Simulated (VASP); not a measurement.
# Ge3Pd in VASP: notebook, part 2 of 3

VASP 6.6.1. Earlier steps stand in the parts before.

### Step 5. Single point, PBEsol (atoms moved at random)

Contents of INCAR:

```
ALGO     = Normal         # electronic algorithm
EDIFF    = 1E-6           # SCF threshold, eV
ENCUT    = 520            # plane-wave cutoff, eV
GGA      = PS             # functional
ISIF     = 2              # what is computed and relaxed
ISMEAR   = -1             # smearing method
LASPH    = T              # aspherical terms in the spheres
LCHARG   = F              # write CHGCAR
LREAL    = F              # projectors in reciprocal space
LWAVE    = F              # write WAVECAR
NBANDS   = 34             # bands
NELM     = 100            # most SCF steps
PREC     = Accurate       # precision mode
SIGMA    = 0.05           # smearing width, eV
```

Contents of KPOINTS:

```
k-points
0
Gamma
  7 7 7
```

Contents of POSCAR:

```
Ge3Pd
1.0
    4.1420230000      0.0000000000      0.0000000000
    0.0000000000      4.1420230000      0.0000000000
    0.0000000000      0.0000000000      4.1420230000
Pd Ge
1 3
Direct
    0.0062200000     -0.0041410000     -0.0168690000
    0.5003990000      0.4962790000      0.0000570000
    0.4994620000      0.0056850000      0.4990230000
    0.0096160000      0.4934890000      0.5061080000
```

Potentials or basis: VASP PAW PBE potentials, release 64 (Pd, Ge_d).

Launch:

```console
cat potpaw_PBE.64/Pd/POTCAR potpaw_PBE.64/Ge_d/POTCAR > POTCAR
mpirun -np 1 vasp_std > vasp.out
```

OUTCAR:

```text
EDIFF = 1E-6
   ENCUT = 520
   GGA = PS
   ISIF = 2
   ISMEAR = -1
   LASPH = T
   LREAL = F
   NELM = 100
   PREC = Accurate

 ion  position               nearest neighbor table
   1  0.006  0.996  0.983-   4 2.86   3 2.86   4 2.87   3 2.90   2 2.91   2 2.91   2 2.95   2 2.95
                             3 2.96   4 2.99   3 3.00   4 3.00
   2  0.500  0.496  0.000-   4 2.88   3 2.90   3 2.90   1 2.91   1 2.91   4 2.92   1 2.95   1 2.95

   3  0.499  0.006  0.499-   1 2.86   4 2.86   2 2.90   1 2.90   2 2.90   1 2.96   1 3.00
   4  0.010  0.493  0.506-   1 2.86   3 2.86   1 2.87   2 2.88   2 2.92   1 2.99   1 3.00

  LATTYP: Found a simple cubic cell.
 ALAT       =     4.1420230000

  Lattice vectors:

 A1 = (   4.1420230000,   0.0000000000,   0.0000000000)
 A2 = (   0.0000000000,   4.1420230000,   0.0000000000)
 A3 = (   0.0000000000,   0.0000000000,   4.1420230000)

Analysis of symmetry for initial positions (statically):
=====================================================================
 Subroutine PRICEL returns:
 Original cell was already a primitive cell.

 Routine SETGRP: Setting up the symmetry group for a
 simple cubic supercell.

 Subroutine GETGRP returns: Found  1 space group operations
 (whereof  1 operations were pure point group operations)
 out of a pool of 48 trial point group operations.

The static configuration has the point symmetry C_1 .

Analysis of symmetry for dynamics (positions and initial velocities):
=====================================================================
 Subroutine PRICEL returns:
 Original cell was already a primitive cell.

 Routine SETGRP: Setting up the symmetry group for a
 simple cubic supercell.

 Subroutine GETGRP returns: Found  1 space group operations
 (whereof  1 operations were pure point group operations)
 out of a pool of 48 trial point group operations.

The dynamic configuration has the point symmetry C_1 .

 Subroutine INISYM returns: Found  1 space group operations
 (whereof  1 operations are pure point group operations),
 and found     1 'primitive' translations

----------------------------------------------------------------------------------------

                                     Primitive cell

  volume of cell :      71.0620

  direct lattice vectors                    reciprocal lattice vectors
     4.142023000  0.000000000  0.000000000     0.241427921  0.000000000  0.000000000
     0.000000000  4.142023000  0.000000000     0.000000000  0.241427921  0.000000000
     0.000000000  0.000000000  4.142023000     0.000000000  0.000000000  0.241427921

  length of vectors
     4.142023000  4.142023000  4.142023000     0.241427921  0.241427921  0.241427921

  position of ions in fractional coordinates (direct lattice)
     0.006220000  0.995859000  0.983131000
     0.500399000  0.496279000  0.000057000
     0.499462000  0.005685000  0.499023000
     0.009616000  0.493489000  0.506108000

  ion indices of the primitive-cell ions
   primitive index   ion index
                 1           1
                 2           2
                 3           3
                 4           4

----------------------------------------------------------------------------------------

 KPOINTS: k-points

Automatic generation of k-mesh.
 Grid dimensions read from file:
 generate k-points for:    7    7    7

 Generating k-lattice:

  Cartesian coordinates                     Fractional coordinates (reciprocal lattice)
     0.034489703  0.000000000  0.000000000     0.142857143  0.000000000  0.000000000
     0.000000000  0.034489703  0.000000000     0.000000000  0.142857143  0.000000000
     0.000000000  0.000000000  0.034489703     0.000000000  0.000000000  0.142857143

  Length of vectors
     0.034489703  0.034489703  0.034489703

  Shift w.r.t. Gamma in fractional coordinates (k-lattice)
     0.000000000  0.000000000  0.000000000

 Subroutine IBZKPT returns following result:
 ===========================================

 Found    172 irreducible k-points:

 Following reciprocal coordinates:
            Coordinates               Weight
  0.000000  0.000000  0.000000      1.000000
  0.142857  0.000000  0.000000      2.000000
  0.000000  0.142857  0.000000      2.000000
  0.000000  0.000000  0.142857      2.000000
  0.285714  0.000000  0.000000      2.000000
  0.000000  0.285714  0.000000      2.000000
[... 16 lines left out ...]
  0.000000 -0.285714  0.142857      2.000000
 -0.142857  0.000000  0.285714      2.000000
 [... further k-points ...]
   k-points           NKPTS =    172   k-points in BZ     NKDIM =    172   number of bands    NBANDS=     34
   number of dos      NEDOS =    301   number of ions     NIONS =      4
   total plane-waves  NPLWV =  32768
   dimension x,y,z NGX =    32 NGY =   32 NGZ =   32
   dimension x,y,z NGXF=    64 NGYF=   64 NGZF=   64
   ions per type =               1   3
   NGX,Y,Z   is equivalent  to a cutoff of  12.84, 12.84, 12.84 a.u.
   NGXF,Y,Z  is equivalent  to a cutoff of  25.69, 25.69, 25.69 a.u.
 SYSTEM =  unknown system
   PREC   = accura    normal or accurate (medium, high low for compatibility)
   ISTART =      0    job   : 0-new  1-cont  2-samecut
   ICHARG =      2    charge: 1-file 2-atom 10-const
   ISPIN  =      1    spin polarized calculation?
   LNONCOLLINEAR =      F non collinear calculations
   LSORBIT =      F    spin-orbit coupling
   LASPH  =      T    aspherical Exc in radial PAW
   ENCUT  =  520.0 eV  38.22 Ry    6.18 a.u.   7.70  7.70  7.70*2*pi/ulx,y,z
   NELM   =    100;   NELMIN=  2; NELMDL= -5     # of ELM steps
   EDIFF  = 0.1E-05   stopping-criterion for ELM
   LREAL  =      F    real-space projection
   EDIFFG = 0.1E-04   stopping-criterion for IOM
   NSW    =      0    number of steps for IOM
   IBRION =     -1    ionic relax: 0-MD 1-quasi-New 2-CG
   NFREE  =      0    steps in history (QN), initial steepest desc. (CG)
   ISIF   =      2    stress and relaxation
   ISYM   =      2    0-nonsym 1-usesym 2-fastsym
   POTIM  = 0.5000    time-step for ionic-motion
   TEBEG  =    0.0;   TEEND  =   0.0 temperature during run
   PSTRESS=    0.0 pullay stress
   NELECT =      52.0000    total number of electrons
   NUPDOWN=      -1.0000    fix difference up-down
   EMIN   =  10.00;   EMAX   =-10.00  energy-range for DOS
   EFERMI =   0.00;   METHOD = LEGACY
   ISMEAR =    -1;   SIGMA  =   0.05  broadening in eV -4-tet -1-fermi 0-gaus
   EFERMI_NEDOS =   21; number of points for ismear=-14 and -15
   IALGO  =     38    algorithm
   IMIX   =      4    mixing-type and parameters
     AMIX     =   0.40;   BMIX     =  1.00
     AMIX_MAG =   1.60;   BMIX_MAG =  1.00
  volume/ion in A,a.u.               =      17.77       119.89
  Fermi-wavevector in a.u.,A,eV,Ry     =   1.475243  2.787804 29.610913  2.176341
  Thomas-Fermi vector in A             =   2.589916
   LORBIT       =      0    0 simple, 1 ext, 2 COOP (PROOUT), +10 PAW based schemes
   GGA     = PS    functional components
   LHFCALC =     F    Hartree Fock is set to
   AEXX    =    0.0000 exact exchange contribution
   IVDW    =     0    specifies the selected vdW correction
   LEPSILON=     F    determine dielectric tensor
   LRPA    =     F    only Hartree local field effects (RPA)
 non-spin polarized calculation
  energy-cutoff  :      520.00
  volume of cell :       71.06
 maximum number of plane-waves:      1935
   NGX = 15   NGY = 15   NGZ = 15

 number of electron      52.0000001 magnetization

 Free energy of the ion-electron system (eV)
  ---------------------------------------------------
  ext. energy  EPLUGINS =         0.00000000
  ---------------------------------------------------
  free energy    TOTEN  =       -20.57144430 eV

  energy without entropy =      -20.55407836  energy(sigma->0) =      -20.56276133

 E-fermi :   7.3940     XC(G=0): -11.8584

 val. band max:        7.3936833608   @ k =   0.4286   0.0000   0.0000
 cond. band min:       7.3954606882   @ k =   0.0000   0.4286   0.0000
 fundamental gap:      0.0017773274
 Fermi energy:         7.3939758343

 k-point     1 :       0.0000    0.0000    0.0000
  band No.  band energies     occupation
      1     -17.2898      2.00000
      2     -17.2882      2.00000
      3     -17.2871      2.00000
      4     -17.2775      2.00000
      5     -17.2250      2.00000
      6     -17.2222      2.00000
[... 877 lines left out ...]
     33      12.3978      0.00000
     34      16.9273      0.00000

 [... further k-points ...]

------------------------ aborting loop because EDIFF is reached ----------------------------------------

  FORCE on cell =-STRESS in cart. coord.  units (eV):
  Direction    XX          YY          ZZ          XY          YZ          ZX
  --------------------------------------------------------------------------------------
  -------------------------------------------------------------------------------------
  Total       -2.0290379     -2.0200471     -2.0153021     -0.0176489     -0.0104432     -0.0029502
  in kB      -45.7470636    -45.5443556    -45.4373742     -0.3979158     -0.2354539     -0.0665155
  external PRESSURE =     -45.5762644 kB  Pullay stress =       0.0000000 kB

 VOLUME and BASIS-vectors are now :
 -----------------------------------------------------------------------------
  energy-cutoff  :      520.00
  volume of cell :       71.06
      direct lattice vectors                 reciprocal lattice vectors
     4.142023000  0.000000000  0.000000000     0.241427921  0.000000000  0.000000000
     0.000000000  4.142023000  0.000000000     0.000000000  0.241427921  0.000000000
     0.000000000  0.000000000  4.142023000     0.000000000  0.000000000  0.241427921

 POSITION                                       TOTAL-FORCE (eV/Angst)
 -----------------------------------------------------------------------------------
      0.02576      4.12487      4.07215        -0.023144     -0.043468     -0.044934
      2.07266      2.05560      0.00024         0.061795      0.063805      0.099635
      2.06878      0.02355      2.06696         0.066385     -0.091619     -0.020676
      0.03983      2.04404      2.09631        -0.105036      0.071281     -0.034025
 -----------------------------------------------------------------------------------
    total drift:                                0.001021      0.001083     -0.000497

  FREE ENERGIE OF THE ION-ELECTRON SYSTEM (eV)
  ---------------------------------------------------
  free  energy   TOTEN  =       -20.5714442968 eV

  energy  without entropy=      -20.5540783634  energy(sigma->0) =      -20.56276133
```

It took 7.2 min on 1 thread of AMD EPYC 7R43 (Zen 3), shared host; peak memory 0.4 GiB.

Results:

```yaml
Free_energy: -20.5714 eV
Pressure: -4.6 GPa
Largest_force: 0.133 eV/Å
Band_gap_on_the_k_mesh: zero (bands 26 and 27 overlap by 1.55 eV)
```

Forces in eV/Å, atoms in the order of the input:
```
Pd  -0.023 -0.043 -0.045
Ge   0.062  0.064  0.100
Ge   0.066 -0.092 -0.021
Ge  -0.105  0.071 -0.034
```

Caveat: the cell differs from its parent crystal (atoms moved at random); the cell stands under tension; the PAW data sets were made with another functional, which shifts forces and pressure a little.

[end of part 2 of 3]
